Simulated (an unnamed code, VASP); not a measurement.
## CaPb3S4 in VASP and in the unnamed code

```
Pb S Ca
1.0
     6.03894    0.00000    0.00000
     0.00000    6.03894    0.00000
     0.00000    0.00000    6.03894
Pb S Ca
3 4 1
Direct
  0.50000 0.00000 0.00000
  0.00000 0.50000 0.00000
  0.00000 0.00000 0.50000
  0.00000 0.50000 0.50000
  0.50000 0.00000 0.50000
  0.50000 0.50000 0.00000
  0.00000 0.00000 0.00000
  0.50000 0.50000 0.50000
```

Alike in both runs: task single point; functional r2SCAN; k mesh 4 × 4 × 4; no spin polarisation.

|  | VASP | unnamed code |
| --- | --- | --- |
| version | VASP 6.6.1 | unnamed code |
| potentials or method | VASP PAW PBE potentials, release 64 (Pb_d, S, Ca_sv) | plane waves, PAW |
| plane-wave cutoff (eV) | 520 | 500 |
| occupations | gaussian, width 0.01 eV | fixed |
| valence electrons in the cell | 76 | 76 |

|  | VASP | unnamed code | unnamed code less VASP |
| --- | --- | --- | --- |
| gap on the k mesh at the Fermi level (eV) | 0.88 | 0.87 | -0.008 |
| pressure (GPa) | -3.0 | -3.0 | -0.01 |

VASP's potentials were made for PBE, not for r2SCAN.

Neither program's run includes spin-orbit coupling.

How long it took:

|  | VASP | unnamed code |
| --- | --- | --- |
| wall time | not given | 7.2 s |
| run on | 1 core | 2 threads |
| processor | virtual AMD Turin | Arm Neoverse V2 |
| launch command | `mpirun -np 1 vasp_std > vasp.out` | `dft run input.yaml --threads 2 --pin off --max-ram 3686MiB --backend cpu --events-out ev --progress --plain --runs-dir out` |

Each run was timed once on a shared host, so it is rough. A run may also have computed things that aren't shown. The unnamed code was a development build. These times show the scale of the cost.
